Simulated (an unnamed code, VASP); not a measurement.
SrTiO3 in VASP and in the unnamed code

Contents of INCAR:

```
SYSTEM = SrTiO3
  PREC = Accurate
  ENCUT = 520
  EDIFF = 1E-6
  ISMEAR = 0
  SIGMA = 0.05
  LREAL = Auto
  LASPH = .TRUE.
  NELM = 60
  ALGO = Normal
  ISIF = 2
  LWAVE = .FALSE.
  LCHARG = .TRUE.
  LDIPOL = .TRUE.
  IDIPOL = 3
  DIPOL = 0.5 0.5 0.504
  GGA = PS
  LVHAR = .TRUE.
  LVACPOTAV = .TRUE.
  NBANDS = 141
  KPAR = 4
```

File KPOINTS:

```
Automatic mesh
0
G
  5 5 1
  0 0 0
```

Contents of POSCAR:

```
SrTiO3
1.0
    5.5043380442      0.0000000000      0.0000000000
    0.0344432621      5.5042302792      0.0000000000
    0.0000000000      0.0000000000     24.8911420919
Sr O Ti
6 18 6
Direct
    0.5000000000      0.0000000000      0.3013120078
    0.0000000000      0.5000000000      0.3013120078
    0.0000000000      0.5000000000      0.4571890704
    0.5000000000      0.0000000000      0.4571890704
    0.5000000000      0.0000000000      0.6130661331
    0.0000000000      0.5000000000      0.6130661331
    0.0246454728      0.9753545272      0.3013120078
    0.4753545272      0.5246454728      0.3013120078
    0.7500000000      0.2500000000      0.3715672113
    0.2500000000      0.2500000000      0.3792505391
    0.7500000000      0.7500000000      0.3792505391
    0.2500000000      0.7500000000      0.3869338669
    0.5246454728      0.4753545272      0.4571890704
    0.9753545272      0.0246454728      0.4571890704
    0.2500000000      0.7500000000      0.5274442739
    0.7500000000      0.7500000000      0.5351276017
    0.2500000000      0.2500000000      0.5351276017
    0.7500000000      0.2500000000      0.5428109296
    0.0246454728      0.9753545272      0.6130661331
    0.4753545272      0.5246454728      0.6130661331
    0.7500000000      0.2500000000      0.6833213365
    0.2500000000      0.2500000000      0.6910046644
    0.7500000000      0.7500000000      0.6910046644
    0.2500000000      0.7500000000      0.6986879922
    0.5000000000      0.5000000000      0.3792505391
    0.0000000000      0.0000000000      0.3792505391
    0.0000000000      0.0000000000      0.5351276017
    0.5000000000      0.5000000000      0.5351276017
    0.5000000000      0.5000000000      0.6910046644
    0.0000000000      0.0000000000      0.6910046644
```

Input for the unnamed code:

```yaml
crystal:
  lattice:
    - [5.5043380442, 0.0, 0.0]
    - [0.0344432621, 5.5042302792, 0.0]
    - [0.0, 0.0, 24.8911420919]
  atoms:
    - { symbol: Sr, position: [0.5, 0.0, 0.3013120078] }
    - { symbol: Sr, position: [0.0, 0.5, 0.3013120078] }
    - { symbol: O, position: [0.0246454728, 0.9753545272, 0.3013120078] }
    - { symbol: O, position: [0.4753545272, 0.5246454728, 0.3013120078] }
    - { symbol: O, position: [0.75, 0.25, 0.3715672113] }
    - { symbol: Ti, position: [0.5, 0.5, 0.3792505391] }
    - { symbol: Ti, position: [0.0, 0.0, 0.3792505391] }
    - { symbol: O, position: [0.25, 0.25, 0.3792505391] }
    - { symbol: O, position: [0.75, 0.75, 0.3792505391] }
    - { symbol: O, position: [0.25, 0.75, 0.3869338669] }
    - { symbol: Sr, position: [0.0, 0.5, 0.4571890704] }
    - { symbol: Sr, position: [0.5, 0.0, 0.4571890704] }
    - { symbol: O, position: [0.5246454728, 0.4753545272, 0.4571890704] }
    - { symbol: O, position: [0.9753545272, 0.0246454728, 0.4571890704] }
    - { symbol: O, position: [0.25, 0.75, 0.5274442739] }
    - { symbol: Ti, position: [0.0, 0.0, 0.5351276017] }
    - { symbol: Ti, position: [0.5, 0.5, 0.5351276017] }
    - { symbol: O, position: [0.75, 0.75, 0.5351276017] }
    - { symbol: O, position: [0.25, 0.25, 0.5351276017] }
    - { symbol: O, position: [0.75, 0.25, 0.5428109296] }
    - { symbol: Sr, position: [0.5, 0.0, 0.6130661331] }
    - { symbol: Sr, position: [0.0, 0.5, 0.6130661331] }
    - { symbol: O, position: [0.0246454728, 0.9753545272, 0.6130661331] }
    - { symbol: O, position: [0.4753545272, 0.5246454728, 0.6130661331] }
    - { symbol: O, position: [0.75, 0.25, 0.6833213365] }
    - { symbol: Ti, position: [0.5, 0.5, 0.6910046644] }
    - { symbol: Ti, position: [0.0, 0.0, 0.6910046644] }
    - { symbol: O, position: [0.25, 0.25, 0.6910046644] }
    - { symbol: O, position: [0.75, 0.75, 0.6910046644] }
    - { symbol: O, position: [0.25, 0.75, 0.6986879922] }
basis:
  ecutwfc: 420
kpoints:
  mp_grid: { grid: [5, 5, 1] }
hamiltonian:
  xc: pbesol
scf:
  occupations: { method: gaussian, width: 0.05 }
output:
  forces: true
  stress: true
  eigenvalues: true
  write_density: true
  write_potential: true
  elf: true
  volumetric_format: npy
efield:
  axis: 3
  dipole_correction: true
  ramp_width: 0.04
```

Alike in both runs: task single point; functional PBEsol; k mesh 5 × 5 × 1; occupations gaussian, width 0.05 eV; no spin polarisation.

|  | VASP | unnamed code |
| --- | --- | --- |
| version | VASP 6.6.1 | unnamed code |
| potentials or method | VASP PAW PBE potentials, release 64 (Sr_sv, O, Ti_sv) | scalar-relativistic, plane waves, PAW |
| plane-wave cutoff (eV) | 520 | 420 |
| valence electrons in the cell | 240 | 240 |

|  | VASP | unnamed code | unnamed code less VASP |
| --- | --- | --- | --- |
| gap on the k mesh at the Fermi level (eV) | 0.93 | 0.96 | +0.035 |
| least direct gap on the mesh (eV) | 0.93 | 0.96 | +0.035 |
| rms of the force components (eV/Å) | 0.451 | 0.460 | +0.0087 |

VASP's potentials were made for PBE, not for PBEsol. The unnamed code's warnings: xc potential rough in thin density.

Time and hardware:

- unnamed code: 69 s of wall time on 4 threads of an Arm Neoverse V2, started by `dft run input.yaml --threads 4 --pin off --max-ram 10240MiB --backend cpu --events-out ev --progress --plain --runs-dir out`.

Each run was timed once on a host shared with other jobs, which can slow it. A time includes anything else that the run computed. The unnamed code was a development build.
